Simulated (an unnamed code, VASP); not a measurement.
Al in VASP and in the unnamed code

Contents of INCAR:

```
PREC = Accurate ; ENCUT = 400
EDIFF = 1E-6 ; ISMEAR = 0
SIGMA = 0.1 ; LREAL = F
LASPH = T ; NELM = 120
ALGO = Normal ; ISIF = 2
LWAVE = F ; LCHARG = F
GGA = PE ; NBANDS = 12
GGA_COMPAT = F
```

KPOINTS

```
regular mesh
0
Gamma
  6 6 6
```

File POSCAR:

```
Al
1.0
   -2.4094911041      4.1733610127      0.0000000000
   -4.8189822082      0.0000000000      0.0000000000
   -2.4094911041      1.3911203376      4.3738507004
Al
3
Direct
    0.8508152300      0.8508152300      0.4475543100
    0.3495042700      0.3495042700      0.9514871900
    0.1473265300      0.1473265300      0.5580204100
```

Input for the unnamed code:

```yaml
crystal:
  lattice:
    - [-2.4094911041, 4.1733610127, 0.0]
    - [-4.8189822082, 0.0, 0.0]
    - [-2.4094911041, 1.3911203376, 4.3738507004]
  atoms:
    - { symbol: Al, position: [0.85081523, 0.85081523, 0.44755431] }
    - { symbol: Al, position: [0.34950427, 0.34950427, 0.95148719] }
    - { symbol: Al, position: [0.14732653, 0.14732653, 0.55802041] }
basis:
  ecutwfc: 420
  fft_grid_basis: typed
kpoints:
  mp_grid: { grid: [6, 6, 6] }
hamiltonian:
  xc: pbe
  pseudopotentials: { kind: paw }
scf:
  occupations: { method: gaussian, width: 0.1 }
output:
  forces: true
  stress: true
  eigenvalues: true
  bader: true
  write_density: true
  volumetric_format: npy
```

Alike in both runs: task single point; functional PBE; k mesh 6 × 6 × 6; occupations gaussian, width 0.1 eV; no spin polarisation.

|  | VASP | unnamed code |
| --- | --- | --- |
| version | VASP 6.6.1 | unnamed code |
| potentials or method | VASP PAW PBE potentials, release 64 (Al), cutoff 400 eV | scalar-relativistic, plane waves, PAW |
| valence electrons in the cell | 9 | 9 |

```tsv
	VASP	unnamed code	unnamed code less VASP
gap on the k mesh at the Fermi level (eV)	none	none	-
rms of the force components (eV/Å)	0.316	0.316	-0.0002
```

Atom by atom the forces differ by 0.000 eV/Å (rms over components). A gap of «none» marks a metal or a gap that the smearing closes. With one functional, cell and mesh, what is left measures potentials, basis and numerics.

Time and hardware:

- unnamed code: 23 s of wall time on 2 threads of an Arm Neoverse N1, started by `dft run input.yaml --threads 2 --pin off --max-ram 4096MiB --backend cpu --events-out ev --progress --plain --runs-dir out`.

Each time is that of a single run on a host shared with other jobs, which can slow it. A run may also have computed things that aren't shown. The unnamed code was a development build.
